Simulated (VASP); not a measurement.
SrBe2Cl6, 9 atoms in the cell. It takes space group Fm-3m (No. 225, cubic). The conventional cell has a = 9.864 Å, b = 9.864 Å, c = 9.864 Å, α = 90.00°, β = 90.00°, γ = 90.00°. Within 3.6 Å of Sr (site symmetry m-3m) lie 6 Cl at 2.70 Å. Within 4.6 Å of Be (site symmetry -43m) lie 12 Cl at 3.50 Å and 4 Sr at 4.27 Å. Cl (site symmetry 4mm) has 1 Sr at 2.70 Å and 4 Cl at 3.16 Å and 4 Be at 3.50 Å within 3.6 Å. The cell was built from a structure type or drawn by symmetry, and may not be a known phase.

| Item | Value |
| --- | --- |
| Program | VASP 6.6.1 |
| Task | single point |
| Functional | PBE |
| Potentials or basis | VASP PAW PBE potentials, release 64 (Sr_sv, Be, Cl) |
| Cutoff | 520 eV |
| k mesh | 8 × 8 × 8 |
| Occupations | gaussian, width 0.1 eV |
| Spin | no spin polarisation |
| Dipole correction | no |
| Further INCAR settings | ALGO = Fast; EDIFF = 1e-06; NBANDS = 38 |

Potentials or basis: VASP PAW PBE potentials, release 64 (Sr_sv, Be, Cl).

Launch:

```console
$ cat potpaw_PBE.64/Sr_sv/POTCAR potpaw_PBE.64/Be/POTCAR potpaw_PBE.64/Cl/POTCAR > POTCAR
$ mpirun -np 1 vasp_std > vasp.out
```

Hardware: 1 thread of Intel(R) Xeon(R) Platinum 8259CL CPU @ 2.50GHz (Skylake/Cascade Lake), with other jobs on the host.

Task: Estimate the wall time of this run.

Result: Run time: 9.7 min on 1 thread of Intel(R) Xeon(R) Platinum 8259CL CPU @ 2.50GHz (Skylake/Cascade Lake) (shared host), peak memory 0.54 GiB. Counts: scf iterations 19, k points 29.
